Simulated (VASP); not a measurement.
# Al32N31 (a cell with a defect) in VASP: a series of runs, part 2 of 2

VASP 6.6.1.

## (3) Single point, PBE (atoms taken out, then relaxed in part)

File INCAR:

```
SYSTEM = Al32N31
PREC = Accurate
ENCUT = 520
EDIFF = 1E-7
ISMEAR = 0
SIGMA = 0.01
LREAL = Auto
LASPH = .True.
NELM = 80
ALGO = Normal
ISIF = 2
LWAVE = .False.
LCHARG = .False.
GGA = PE
NBANDS = 162
NELECT = 250.0
KPAR = 2
NCORE = 2
```

File KPOINTS:

```
Automatic mesh
0
Gamma
  2 2 2
  0.5 0.5 0.5
```

File POSCAR:

```
Al32N31
1.0
   -6.2604911358     -5.4217443637     -5.0179604228
    6.2604911358      5.4217443637     -5.0179604228
    6.2604911358     -5.4217443637      5.0179604228
Al N
32 31
Direct
    0.0826296384      0.6241937595      0.7083637104
    0.8333626947      0.4994031860      0.3327813763
    0.0832084283      0.8754877536      0.9584089937
    0.8333630046      0.7504853844      0.5838973389
    0.0839553418      0.1253030543      0.2085544013
    0.5838968248      0.6251317102      0.2086610194
    0.8345753175      0.0007381027      0.8344675598
    0.3340326427      0.5003331936      0.8342966083
    0.0831588402      0.3746600411      0.4575812528
    0.5834334477      0.8748214756      0.4572828676
    0.8345349706      0.2499782645      0.0837215430
    0.3340383222      0.7496805403      0.0835763927
    0.5917702920      0.1333735391      0.7083192305
    0.3336670362     -0.0003302112      0.3324586267
    0.5834256934      0.3760357214      0.9585317822
    0.3336768334      0.2511282327      0.5839186154
    0.4176715708      0.0018961016      0.9216149356
    0.1619272778      0.8739220384      0.5380073046
    0.4169079025      0.2503910271      0.1672762833
    0.1661348079      0.1248777891      0.7918657114
    0.4169115937      0.4994943813      0.4163756947
    0.9165262490     -0.0002508608      0.4163289235
    0.1669819858      0.3752037414      0.0416962050
    0.6670145146      0.8745172247      0.0423972015
    0.4177647394      0.7456567342      0.6657105613
    0.9175614653      0.2502968929      0.6665776815
    0.1661316737      0.6241751193      0.2911490501
    0.6671083428      0.1252746953      0.2921202890
    0.9176046983      0.5008989357      0.9171940463
    0.6670103212      0.3756085413      0.5412777337
    0.9165554865      0.7501147332      0.1667006886
    0.6671677809      0.6248432816      0.7917792177
    0.1442596924      0.8097140847      0.3347076083
    0.3927008917      0.1839350542      0.9573096912
    0.1442067897      0.0595162405      0.5844236860
    0.3927901308      0.4344214166      0.2082526497
    0.8931749354      0.9344662230      0.2086079707
    0.1425269286      0.3091835016      0.8329643726
    0.6425636232      0.8103193046      0.8335719871
    0.3927033378      0.6853263815      0.4587100165
    0.8930633035      0.1842680842      0.4585161609
    0.1425563947      0.5594809304      0.0832626218
    0.6424950793      0.0588463198      0.0820591853
    0.8917769862      0.4333352965      0.7083383781
    0.6428395242      0.3092896842      0.3334642273
    0.8931119624      0.6844525622      0.9587367468
    0.6428214687      0.5592519387      0.5834555483
    0.2265279415      0.8095224018      0.9155080624
    0.9778947104      0.6851653311      0.5426477999
    0.2264309327      0.0592238963      0.1667436818
    0.9758564912      0.9343601664      0.7918411833
    0.2264223905      0.3096009997      0.4171097451
    0.7265479003      0.8094475500      0.4171591758
    0.9764406661      0.1845090236      0.0418363805
    0.4763250416      0.6842797006      0.0419408495
    0.2265284249      0.5609149783      0.6669028471
    0.7245795432      0.0579567906      0.6666289384
    0.9758465981      0.4339148287      0.2913838399
    0.4762755916      0.9343280823      0.2913035158
    0.7246013614      0.3078789273      0.9165501364
    0.4747723548      0.1829529210      0.5417252363
    0.7265552680      0.5593110663      0.1669977051
    0.4762851220      0.4348888862      0.7918699372
```

Potentials or basis: VASP PAW PBE potentials, release 64 (Al, N).

Started as:

```console
> cat potpaw_PBE.64/Al/POTCAR potpaw_PBE.64/N/POTCAR > POTCAR
> mpirun -np 4 vasp_std > vasp.out
```

OUTCAR:

```text
SYSTEM = Al32N31
   PREC = Accurate
   ENCUT = 520
   EDIFF = 1E-7
   ISMEAR = 0
   LREAL = Auto
   LASPH = .True.
   NELM = 80
   ISIF = 2
   GGA = PE
   NELECT = 250.0

 ion  position               nearest neighbor table
   1  0.083  0.624  0.708-  49 1.90  48 1.90  56 1.90  44 1.92  30 3.08  29 3.08  26 3.08  18 3.11
                            17 3.12  25 3.12  12 3.13   8 3.13   4 3.13   2 3.13   3 3.14   9 3.14
   2  0.833  0.499  0.333-  62 1.90  58 1.90  45 1.91  49 1.92  18 3.08  27 3.09  28 3.09  30 3.09
                            19 3.09  31 3.09   9 3.13  15 3.13  11 3.13   6 3.13   1 3.13   4 3.14
   3  0.083  0.875  0.958-  51 1.90  50 1.90  46 1.91  48 1.92  17 3.07  20 3.09  32 3.09  29 3.09
[... 953 lines left out ...]
  external PRESSURE =     -28.1603583 kB  Pullay stress =       0.0000000 kB

 VOLUME and BASIS-vectors are now :
 -----------------------------------------------------------------------------
  energy-cutoff  :      520.00
  volume of cell :      681.29
      direct lattice vectors                 reciprocal lattice vectors
    -6.260491136 -5.421744364 -5.017960423     0.000000000 -0.092221242 -0.099642077
     6.260491136  5.421744364 -5.017960423     0.079865938  0.000000000 -0.099642077
     6.260491136 -5.421744364  5.017960423     0.079865938 -0.092221242  0.000000000

 POSITION                                       TOTAL-FORCE (eV/Angst)
 -----------------------------------------------------------------------------------
      7.82516     -0.90434      0.00773        -0.003071     -0.002061      0.000998
     -0.00738     -3.61490     -5.01788        -0.000831      0.001022     -0.001040
     10.96017     -0.90071     -0.00144         0.004000      0.000594      0.000900
      3.13663     -3.61508     -5.01771        -0.002168      0.004256      0.000250
      1.56451     -0.90655     -0.00353         0.000239     -0.000763      0.000959
      1.56447     -0.90774     -5.01980         0.000338      0.000724      0.001550
[... 55 lines left out ...]
     -0.00154     -1.81217     -5.61444        -0.000951     -0.001311      0.000134
      4.69833     -4.51776     -0.59866        -0.000646     -0.001026     -0.000581
 -----------------------------------------------------------------------------------
    total drift:                               -0.000534      0.012354      0.006154

  FREE ENERGIE OF THE ION-ELECTRON SYSTEM (eV)
  ---------------------------------------------------
  free  energy   TOTEN  =      -471.7280127243 eV

  energy  without entropy=     -471.7280127243  energy(sigma->0) =     -471.72801272
```

OSZICAR:

```text
N       E                     dE             d eps       ncg     rms          rms(c)
DAV:   1     0.109289068433E+04    0.10929E+04   -0.11616E+05  1296   0.139E+03
DAV:   2    -0.419593905389E+03   -0.15125E+04   -0.14569E+04  1608   0.276E+02
DAV:   3    -0.542928381235E+03   -0.12333E+03   -0.12242E+03  1520   0.835E+01
[... 11 lines left out ...]
DAV:  15    -0.471728013641E+03   -0.85962E-05   -0.85995E-05  1424   0.225E-02    0.156E-02
DAV:  16    -0.471728013728E+03   -0.87241E-07   -0.26696E-06  1528   0.428E-03    0.944E-03
DAV:  17    -0.471728012899E+03    0.82902E-06   -0.16029E-06  1664   0.402E-03    0.360E-03
DAV:  18    -0.471728012733E+03    0.16602E-06   -0.17255E-06  1504   0.345E-03    0.161E-03
DAV:  19    -0.471728012724E+03    0.89349E-08   -0.94928E-08   808   0.874E-04
   1 F= -.47172801E+03 E0= -.47172801E+03  d E =-.105753E-13
```

It took 7.7 min on 4 MPI ranks of Oxide Virtual Turin-like, shared host; peak memory 0.54 GiB.

What came out:

* Free energy: -471.7280 eV
* Largest force: 0.026 eV/Å

Forces on the atoms (eV/Å):
```
Al  -0.003 -0.002  0.001
Al  -0.001  0.001 -0.001
Al   0.004  0.001  0.001
Al  -0.002  0.004  0.000
Al   0.000 -0.001  0.001
Al   0.000  0.001  0.002
Al   0.003  0.001  0.000
Al   0.001  0.001  0.001
Al   0.000  0.001 -0.001
Al   0.000  0.000  0.001
Al  -0.002 -0.002 -0.001
Al  -0.002 -0.004  0.001
Al  -0.001  0.002 -0.019
Al  -0.001  0.001  0.002
Al   0.000  0.001 -0.003
Al  -0.001  0.004  0.000
Al   0.018 -0.017  0.003
Al  -0.006  0.025  0.000
Al   0.004  0.000  0.002
Al   0.002  0.001 -0.001
Al   0.005  0.001  0.002
Al  -0.001  0.001  0.000
Al  -0.001 -0.001  0.003
Al  -0.001  0.000  0.000
Al  -0.009  0.000 -0.004
Al   0.000 -0.002  0.003
Al   0.004 -0.003  0.001
Al   0.001 -0.001  0.003
Al  -0.001  0.000  0.004
Al   0.002  0.001  0.005
Al   0.003 -0.002  0.000
Al   0.001  0.002  0.001
N   -0.003 -0.002 -0.002
N   -0.008  0.005 -0.002
N    0.002 -0.009 -0.001
N   -0.001  0.001 -0.002
N    0.000 -0.001  0.000
N    0.000  0.001  0.002
N    0.002 -0.006 -0.003
N   -0.004  0.003 -0.003
N    0.000 -0.001  0.001
N    0.001  0.002  0.000
N   -0.003  0.001 -0.003
N    0.001  0.000 -0.002
N    0.000  0.000 -0.001
N   -0.001 -0.001 -0.002
N   -0.001 -0.002 -0.002
N   -0.005  0.005 -0.003
N    0.001 -0.007  0.000
N   -0.003  0.000  0.000
N   -0.001 -0.001  0.000
N    0.000 -0.002 -0.001
N    0.001 -0.001 -0.001
N    0.000  0.002  0.000
N    0.001  0.003 -0.002
N    0.005  0.001  0.006
N   -0.003 -0.002  0.006
N    0.002  0.000  0.001
N   -0.002  0.001 -0.002
N    0.002  0.000  0.006
N    0.001  0.000  0.006
N   -0.001 -0.001  0.000
N   -0.001 -0.001 -0.001
```

Levels at points of the mesh, in eV from the Fermi level:
| k point | band 123 | band 124 | band 125 | band 126 | band 127 | band 128 |
| --- | --- | --- | --- | --- | --- | --- |
| (0.25, 0.25, 0.25) | -0.88 | -0.87 | -0.05 | 3.52 | 3.57 | 3.57 |

Caveat: the cell carries a net charge on a neutralising background, which shifts energy and pressure; the cell differs from its parent crystal (atoms taken out, then relaxed in part); the cell is charged against a uniform background, so pressure and absolute levels hang on convention.
